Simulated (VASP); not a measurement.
# W12S23F (a cell with a defect) in VASP: single point with PBE

Aim: the single point of W12S23F (a cell with a defect) with PBE.

All numbers are computed with VASP 6.6.1; they aren't measurements. Logs are shortened: lines on timing, memory, paths and dates and some standing lists are left out, and cuts for length are marked.

### 1 The cell of the first run

The cell holds a defect, 36 atoms: a = 6.360 Å, b = 9.540 Å, c = 12.500 Å, α = 90.00°, β = 90.00°, γ = 120.00°.

### 2 Single point, PBE

INCAR

```
SYSTEM = W12S23F
PREC = Accurate
ENCUT = 520
EDIFF = 1E-6
ISMEAR = -1
SIGMA = 0.01
LREAL = Auto
LASPH = .TRUE.
NELM = 100
ALGO = Normal
ISIF = 2
LWAVE = .FALSE.
LCHARG = .FALSE.
GGA = PE
NELECT = 312.0
NBANDS = 180
LUSENCCL = .FALSE.
```

KPOINTS

```
Automatic mesh
0
G
  4 3 2
  0 0 0
```

POSCAR

```
W12S23F
1.0
    6.3600000000      0.0000000000      0.0000000000
   -4.7700000000      8.2618823520      0.0000000000
    0.0000000000      0.0000000000     12.5000000000
W F S
12 1 23
Direct
    0.1667973185      0.2223826587      0.2496574932
    0.1667914646      0.5556023408      0.2498723528
    0.1667880698      0.8890781101      0.2499574013
    0.6667079209      0.2222806746      0.2498510359
    0.6666384461      0.5556177753      0.2498232912
    0.6668724698      0.8891150446      0.2499570056
    0.3335712216      0.1105357319      0.7496085624
    0.3334264892      0.4446645147      0.7507339504
    0.3334191099      0.7779653251      0.7463338480
    0.8323034426      0.1107800259      0.7495609070
    0.8315774091      0.4420136709      0.7497809099
    0.8350625462      0.7799657218      0.7478395234
    0.1669860554      0.2225322835      0.6483629168
    0.1649226973      0.5513258612      0.6233483610
    0.1670920199      0.8917780900      0.6218835846
    0.6657593638      0.2213819419      0.6233156158
    0.6634709116      0.5530404908      0.6240513883
    0.6708393532      0.8920905167      0.6218599000
    0.3334189501      0.1111082293      0.1243638620
    0.3334714896      0.4446550929      0.1242851608
    0.3334934787      0.7779558031      0.1245596513
    0.8332656788      0.1111316982      0.1243627626
    0.8334291613      0.4445311346      0.1243688211
    0.8334880981      0.7779964784      0.1244659160
    0.1660005647      0.2213298847      0.8739200645
    0.1702880411      0.5572940916      0.8744842746
    0.1701680070      0.8899261709      0.8737743555
    0.6626336150      0.2169685084      0.8753665479
    0.6657124477      0.5573672840      0.8746893866
    0.6650212287      0.8901922025      0.8736969194
    0.3332555856      0.1114918628      0.3753037313
    0.3331805945      0.4441952721      0.3752652610
    0.3334370907      0.7778712057      0.3753790025
    0.8340147629      0.1115250982      0.3753032858
    0.8333554116      0.4444975493      0.3752760236
    0.8333394844      0.7778116547      0.3753369257
```

Potentials or basis: VASP PAW PBE potentials, release 64 (W_sv, F, S).

Launch:

```console
$ cat potpaw_PBE.64/W_sv/POTCAR potpaw_PBE.64/F/POTCAR potpaw_PBE.64/S/POTCAR > POTCAR
$ mpirun -np 1 vasp_std > vasp.out
```

OUTCAR:

```text
SYSTEM = W12S23F
   PREC = Accurate
   ENCUT = 520
   EDIFF = 1E-6
   ISMEAR = -1
   LREAL = Auto
   LASPH = .TRUE.
   NELM = 100
   ISIF = 2
   GGA = PE
   NELECT = 312.0

 ion  position               nearest neighbor table
   1  0.167  0.222  0.250-  32 2.41  34 2.41  31 2.41  19 2.41  22 2.41  20 2.41   2 3.18   5 3.18
                             6 3.18   3 3.18   4 3.18   4 3.18
   2  0.167  0.556  0.250-  21 2.41  35 2.41  20 2.41  32 2.41  23 2.42  33 2.42   1 3.18   5 3.18
                             4 3.18   5 3.18   6 3.18   3 3.18
   3  0.167  0.889  0.250-  21 2.41  36 2.41  19 2.41  24 2.41  33 2.41  31 2.41   4 3.18   6 3.18
                             1 3.18   6 3.18   5 3.18   2 3.18
   4  0.667  0.222  0.250-  35 2.41  22 2.41  19 2.41  23 2.41  34 2.41  31 2.42   6 3.18   3 3.18
                             1 3.18   1 3.18   2 3.18   5 3.18
   5  0.667  0.556  0.250-  20 2.41  24 2.41  35 2.41  36 2.41  23 2.41  32 2.41   2 3.18   1 3.18
                             4 3.18   6 3.18   2 3.18   3 3.18
   6  0.667  0.889  0.250-  21 2.41  36 2.41  22 2.41  24 2.41  33 2.41  34 2.41   4 3.18   1 3.18
                             3 3.18   3 3.18   5 3.18   2 3.18
   7  0.334  0.111  0.750-  13 2.24  27 2.39  28 2.40  25 2.41  15 2.41  16 2.42  12 3.16  11 3.16
                            10 3.17   9 3.17   8 3.19  10 3.19
   8  0.333  0.445  0.751-  13 2.24  26 2.40  29 2.40  25 2.40  14 2.41  17 2.41  11 3.18   9 3.18
                            11 3.18  10 3.19   7 3.19  12 3.19
   9  0.333  0.778  0.746-  27 2.42  15 2.42  14 2.42  30 2.42  18 2.42  26 2.43   7 3.17  10 3.17
[... 29 lines left out ...]
  35  0.833  0.444  0.375-   4 2.41   2 2.41   5 2.41
  36  0.833  0.778  0.375-   6 2.41   3 2.41   5 2.41

  LATTYP: Found a simple monoclinic cell.
 ALAT       =     6.3600000000
 B/A-ratio  =     1.9654088050
 C/A-ratio  =     1.3228756555
 COS(beta)  =    -0.1889822365

  Lattice vectors:

 A1 = (   6.3600000000,   0.0000000000,   0.0000000000)
 A2 = (   0.0000000000,   0.0000000000,  12.5000000000)
 A3 = (  -1.5900000000,  -8.2618823520,   0.0000000000)

Analysis of symmetry for initial positions (statically):
=====================================================================
 Subroutine PRICEL returns:
 Original cell was already a primitive cell.

 Routine SETGRP: Setting up the symmetry group for a
 simple monoclinic supercell.

 Subroutine GETGRP returns: Found  1 space group operations
 (whereof  1 operations were pure point group operations)
 out of a pool of  4 trial point group operations.

The static configuration has the point symmetry C_1 .

Analysis of symmetry for dynamics (positions and initial velocities):
=====================================================================
 Subroutine PRICEL returns:
 Original cell was already a primitive cell.

 Routine SETGRP: Setting up the symmetry group for a
 simple monoclinic supercell.

 Subroutine GETGRP returns: Found  1 space group operations
 (whereof  1 operations were pure point group operations)
 out of a pool of  4 trial point group operations.

The dynamic configuration has the point symmetry C_1 .

 Subroutine INISYM returns: Found  1 space group operations
 (whereof  1 operations are pure point group operations),
 and found     1 'primitive' translations

----------------------------------------------------------------------------------------

                                     Primitive cell

  volume of cell :     656.8196

  direct lattice vectors                    reciprocal lattice vectors
     6.360000000  0.000000000  0.000000000     0.157232704  0.090778344 -0.000000000
    -4.770000000  8.261882352  0.000000000     0.000000000  0.121037792  0.000000000
     0.000000000  0.000000000 12.500000000     0.000000000 -0.000000000  0.080000000

  length of vectors
     6.360000000  9.540000000 12.500000000     0.181556688  0.121037792  0.080000000

  position of ions in fractional coordinates (direct lattice)
     0.166797319  0.222382659  0.249657493
     0.166791465  0.555602341  0.249872353
     0.166788070  0.889078110  0.249957401
     0.666707921  0.222280675  0.249851036
     0.666638446  0.555617775  0.249823291
     0.666872470  0.889115045  0.249957006
[... 28 lines left out ...]
     0.833355412  0.444497549  0.375276024
     0.833339484  0.777811655  0.375336926

  ion indices of the primitive-cell ions
   primitive index   ion index
                 1           1
                 2           2
                 3           3
                 4           4
                 5           5
                 6           6
[... 28 lines left out ...]
                35          35
                36          36

----------------------------------------------------------------------------------------

 KPOINTS: Automatic mesh

Automatic generation of k-mesh.
 Grid dimensions read from file:
 generate k-points for:    4    3    2

 Generating k-lattice:

  Cartesian coordinates                     Fractional coordinates (reciprocal lattice)
     0.039308176  0.022694586 -0.000000000     0.250000000  0.000000000  0.000000000
     0.000000000  0.040345931  0.000000000     0.000000000  0.333333333  0.000000000
     0.000000000 -0.000000000  0.040000000     0.000000000  0.000000000  0.500000000

  Length of vectors
     0.045389172  0.040345931  0.040000000

  Shift w.r.t. Gamma in fractional coordinates (k-lattice)
     0.000000000  0.000000000  0.000000000

 Subroutine IBZKPT returns following result:
 ===========================================

 Found     14 irreducible k-points:

 Following reciprocal coordinates:
            Coordinates               Weight
  0.000000  0.000000  0.000000      1.000000
  0.250000  0.000000  0.000000      2.000000
  0.500000  0.000000  0.000000      1.000000
  0.000000  0.333333  0.000000      2.000000
  0.250000  0.333333  0.000000      2.000000
  0.500000  0.333333  0.000000      2.000000
 -0.250000  0.333333  0.000000      2.000000
  0.000000  0.000000  0.500000      1.000000
  0.250000  0.000000  0.500000      2.000000
  0.500000  0.000000  0.500000      1.000000
  0.000000  0.333333  0.500000      2.000000
  0.250000  0.333333  0.500000      2.000000
  0.500000  0.333333  0.500000      2.000000
 -0.250000  0.333333  0.500000      2.000000
   k-points           NKPTS =     14   k-points in BZ     NKDIM =     14   number of bands    NBANDS=    180
   number of dos      NEDOS =    301   number of ions     NIONS =     36
   total plane-waves  NPLWV = 331776
   dimension x,y,z NGX =    48 NGY =   72 NGZ =   96
   dimension x,y,z NGXF=    96 NGYF=  144 NGZF=  192
   ions per type =              12   1  23
   NGX,Y,Z   is equivalent  to a cutoff of  12.55, 12.55, 12.77 a.u.
   NGXF,Y,Z  is equivalent  to a cutoff of  25.09, 25.09, 25.54 a.u.
 SYSTEM =  W12S23F
   PREC   = accura    normal or accurate (medium, high low for compatibility)
   ISTART =      0    job   : 0-new  1-cont  2-samecut
   ICHARG =      2    charge: 1-file 2-atom 10-const
   ISPIN  =      1    spin polarized calculation?
   LNONCOLLINEAR =      F non collinear calculations
   LSORBIT =      F    spin-orbit coupling
   LASPH  =      T    aspherical Exc in radial PAW
   ENCUT  =  520.0 eV  38.22 Ry    6.18 a.u.  11.83 17.74 23.24*2*pi/ulx,y,z
   NELM   =    100;   NELMIN=  2; NELMDL= -5     # of ELM steps
   EDIFF  = 0.1E-05   stopping-criterion for ELM
   LREAL  =      T    real-space projection
   EDIFFG = 0.1E-04   stopping-criterion for IOM
   NSW    =      0    number of steps for IOM
   IBRION =     -1    ionic relax: 0-MD 1-quasi-New 2-CG
   NFREE  =      0    steps in history (QN), initial steepest desc. (CG)
   ISIF   =      2    stress and relaxation
   ISYM   =      2    0-nonsym 1-usesym 2-fastsym
   POTIM  = 0.5000    time-step for ionic-motion
   TEBEG  =    0.0;   TEEND  =   0.0 temperature during run
   PSTRESS=    0.0 pullay stress
   NELECT =     312.0000    total number of electrons
   NUPDOWN=      -1.0000    fix difference up-down
   EMIN   =  10.00;   EMAX   =-10.00  energy-range for DOS
   EFERMI =   0.00;   METHOD = LEGACY
   ISMEAR =    -1;   SIGMA  =   0.01  broadening in eV -4-tet -1-fermi 0-gaus
   EFERMI_NEDOS =   21; number of points for ismear=-14 and -15
   IALGO  =     38    algorithm
   IMIX   =      4    mixing-type and parameters
     AMIX     =   0.40;   BMIX     =  1.00
     AMIX_MAG =   1.60;   BMIX_MAG =  1.00
  volume/ion in A,a.u.               =      18.24       123.12
  Fermi-wavevector in a.u.,A,eV,Ry     =   1.277353  2.413847 22.199688  1.631631
  Thomas-Fermi vector in A             =   2.409958
   LORBIT       =      0    0 simple, 1 ext, 2 COOP (PROOUT), +10 PAW based schemes
   GGA     = PE    functional components
   LHFCALC =     F    Hartree Fock is set to
   AEXX    =    0.0000 exact exchange contribution
   IVDW    =     0    specifies the selected vdW correction
   LEPSILON=     F    determine dielectric tensor
   LRPA    =     F    only Hartree local field effects (RPA)
 non-spin polarized calculation
  energy-cutoff  :      520.00
  volume of cell :      656.82
 maximum number of plane-waves:     17710
   NGX = 23   NGY = 35   NGZ = 47

 number of electron     312.0000019 magnetization

 Free energy of the ion-electron system (eV)
  ---------------------------------------------------
  ext. energy  EPLUGINS =         0.00000000
  ---------------------------------------------------
  free energy    TOTEN  =      -288.91509531 eV

  energy without entropy =     -288.91509531  energy(sigma->0) =     -288.91509531

 E-fermi :   7.1686     XC(G=0): -10.6810

 val. band max:        6.9843786913   @ k =   0.0000   0.0000   0.0000
 cond. band min:       7.3622983828   @ k =   0.5000   0.3333   0.0000
 fundamental gap:      0.3779196916
 Fermi energy:         7.1686307718

 k-point     1 :       0.0000    0.0000    0.0000
  band No.  band energies     occupation
      1     -68.4652      2.00000
      2     -68.4559      2.00000
      3     -68.4511      2.00000
      4     -68.1562      2.00000
      5     -68.1499      2.00000
      6     -68.1393      2.00000
[... 2383 lines left out ...]
    167       8.7018      0.00000
    168       8.7635      0.00000
 [bands above 168 left out]

------------------------ aborting loop because EDIFF is reached ----------------------------------------

  FORCE on cell =-STRESS in cart. coord.  units (eV):
  Direction    XX          YY          ZZ          XY          YZ          ZX
  --------------------------------------------------------------------------------------
  -------------------------------------------------------------------------------------
  Total      -11.2570346    -11.2133372     -4.3679851      0.0194985     -0.0049470     -0.0009513
  in kB      -27.4592360    -27.3526451    -10.6548073      0.0475626     -0.0120673     -0.0023205
  external PRESSURE =     -21.8222294 kB  Pullay stress =       0.0000000 kB

 VOLUME and BASIS-vectors are now :
 -----------------------------------------------------------------------------
  energy-cutoff  :      520.00
  volume of cell :      656.82
      direct lattice vectors                 reciprocal lattice vectors
     6.360000000  0.000000000  0.000000000     0.157232704  0.090778344 -0.000000000
    -4.770000000  8.261882352  0.000000000     0.000000000  0.121037792  0.000000000
     0.000000000  0.000000000 12.500000000     0.000000000 -0.000000000  0.080000000

 POSITION                                       TOTAL-FORCE (eV/Angst)
 -----------------------------------------------------------------------------------
      0.00007      1.83730      3.12072         0.000056      0.000168      0.003975
     -1.58943      4.59032      3.12340         0.000161      0.001015      0.004352
     -3.18013      7.34546      3.12447         0.000618     -0.000418      0.003796
      3.17998      1.83646      3.12314        -0.000076     -0.000130      0.003607
      1.58952      4.59045      3.12279        -0.000094      0.001206      0.004393
      0.00023      7.34576      3.12446        -0.000712     -0.000759      0.004075
[... 28 lines left out ...]
      3.17989      3.67239      4.69095        -0.000377     -0.001219      0.001567
      1.58988      6.42619      4.69171         0.000019      0.002175      0.001228
 -----------------------------------------------------------------------------------
    total drift:                               -0.000652      0.006261     -0.010248

  FREE ENERGIE OF THE ION-ELECTRON SYSTEM (eV)
  ---------------------------------------------------
  free  energy   TOTEN  =      -288.9150953072 eV

  energy  without entropy=     -288.9150953069  energy(sigma->0) =     -288.91509531
```

Run time: 9.5 min. Hardware: 1 × NVIDIA H100 80GB with 1 thread of AMD EPYC 7R13 (Zen 3), shared host; peak memory 2.2 GiB.

What came out:

```
Free energy   : -288.9151 eV
Largest force : 0.072 eV/Å
```

Forces in eV/Å, atoms in the order of the input:
```
W    0.000  0.000  0.004
W    0.000  0.001  0.004
W    0.001  0.000  0.004
W    0.000  0.000  0.004
W    0.000  0.001  0.004
W   -0.001 -0.001  0.004
W    0.044 -0.027  0.028
W    0.001  0.046  0.029
W    0.000  0.000  0.001
W   -0.043 -0.026  0.027
W    0.000 -0.001 -0.006
W    0.000 -0.003 -0.002
F   -0.001 -0.005 -0.071
S   -0.003  0.004 -0.004
S    0.002  0.002  0.001
S    0.001 -0.002 -0.003
S    0.002  0.003 -0.002
S   -0.003  0.001  0.000
S    0.000  0.000 -0.001
S   -0.001  0.000 -0.005
S    0.000  0.001 -0.001
S    0.000  0.000 -0.001
S    0.000  0.000  0.000
S    0.000  0.000  0.000
S   -0.001 -0.002 -0.005
S    0.001 -0.001 -0.004
S    0.001  0.004 -0.005
S    0.000  0.000 -0.005
S   -0.001 -0.002 -0.003
S    0.000  0.004 -0.005
S   -0.001  0.001  0.003
S    0.000 -0.001  0.003
S    0.000  0.000  0.000
S    0.001  0.000  0.003
S    0.000 -0.001  0.002
S    0.000  0.002  0.001
```

Levels at points of the mesh, in eV from the Fermi level:
| k point | band 154 | band 155 | band 156 | band 157 | band 158 | band 159 |
| --- | --- | --- | --- | --- | --- | --- |
| (0.00, 0.00, 0.00) | -1.07 | -1.07 | -0.18 | 0.49 | 0.61 | 0.74 |
| (0.50, 0.00, 0.00) | -1.34 | -0.71 | -0.71 | 0.21 | 0.35 | 0.57 |
| (0.00, 0.00, 0.50) | -1.07 | -0.89 | -0.29 | 0.49 | 0.62 | 0.75 |
| (0.50, 0.00, 0.50) | -1.31 | -0.72 | -0.71 | 0.23 | 0.37 | 0.62 |

Caveat: the cell carries a net charge on a neutralising background, which shifts energy and pressure; the cell is charged against a uniform background, so pressure and absolute levels hang on convention; spin-orbit coupling is left out, which moves the levels of the heavy elements.
